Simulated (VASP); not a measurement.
Crystal: TePbS4.

```
Te Pb S
1.0
     4.70753    0.00000    0.00000
     0.00000    4.70753    0.00000
     0.00000    0.00000    6.79521
Te Pb S
1 1 4
Direct
  0.00000 0.00000 0.50000
  0.50000 0.50000 0.00000
  0.50000 0.00000 0.26574
  0.50000 0.00000 0.73426
  0.00000 0.50000 0.73426
  0.00000 0.50000 0.26574
```

The cell was generated, and may not be a known phase.

```yaml
Program: VASP 6.6.1
Task: relaxation of cell and atoms
Functional: PBE
Potentials_or_basis: VASP PAW PBE potentials, release 64 (Te, Pb_d, S)
Cutoff: 500 eV
k_mesh: 3 × 3 × 2
Occupations: gaussian, width 0.15 eV
Spin: no spin polarisation
```

At the start: pressure -0.5 GPa; volume 25.10 Å³/atom.

Where does the relaxation end?

Over 15 steps the energy falls by 54.4 meV/atom and the volume is 24.76 Å³/atom (-1.4 %); space group P4/mmm (No. 123, to 0.1 Å) before and after.

Step by step:
| step | energy change (eV) | largest force (eV/Å) | pressure (GPa) | volume (Å³) |
| --- | --- | --- | --- | --- |
| 1 | 0.0000 | 0.4565 | -0.50 | 150.59 |
| 2 | -0.0439 | 0.3017 | 0.18 | 148.89 |
| 3 | -0.0717 | 0.0469 | 1.32 | 146.42 |
| 4 | -0.1027 | 0.1034 | 0.72 | 147.96 |
| 5 | -0.1278 | 0.4283 | -0.79 | 152.49 |
| 6 | -0.1330 | 0.3524 | -0.43 | 151.20 |
| 7 | -0.1671 | 0.4075 | -0.60 | 151.76 |
| 8 | -0.2610 | 0.3848 | -0.92 | 153.07 |
| 9 | 0.0512 | 0.3043 | -1.94 | 153.96 |
| 10 | -0.2621 | 0.3847 | -1.05 | 153.25 |
| 11 | -0.2980 | 0.2995 | 0.04 | 149.63 |
| 12 | -0.3017 | 0.2613 | 0.56 | 148.09 |
| 13 | -0.3198 | 0.1076 | 0.05 | 148.95 |
| 14 | -0.3235 | 0.0010 | -0.28 | 149.57 |
| 15 | -0.3264 | 0.0143 | 0.15 | 148.55 |

Final structure:
```cif
data_structure
_symmetry_space_group_name_H-M 'P 1'
_symmetry_Int_Tables_number 1
_cell_length_a 4.3979
_cell_length_b 4.3979
_cell_length_c 7.6803
_cell_angle_alpha 90.000
_cell_angle_beta 90.000
_cell_angle_gamma 90.000
_cell_volume 148.55
loop_
_atom_site_label
_atom_site_type_symbol
_atom_site_fract_x
_atom_site_fract_y
_atom_site_fract_z
_atom_site_occupancy
Te1 Te 0.00000 0.00000 0.50000 1
Pb1 Pb 0.50000 0.50000 0.00000 1
S1 S 0.50000 0.00000 0.27418 1
S2 S 0.50000 0.00000 0.72582 1
S3 S 0.00000 0.50000 0.72582 1
S4 S 0.00000 0.50000 0.27418 1
```

Caveat: the k points lie up to 0.48 Å⁻¹ apart in the final cell, too coarse for converged energies and pressures of a metal.

Run time: the PBE cell relaxation behind this (6 atoms in its input) took 5.3 min of wall time on one MPI rank of Intel Xeon 8481C. The command was `mpirun -np 1 vasp_std > vasp.out`. The host was shared, so the time is rough.
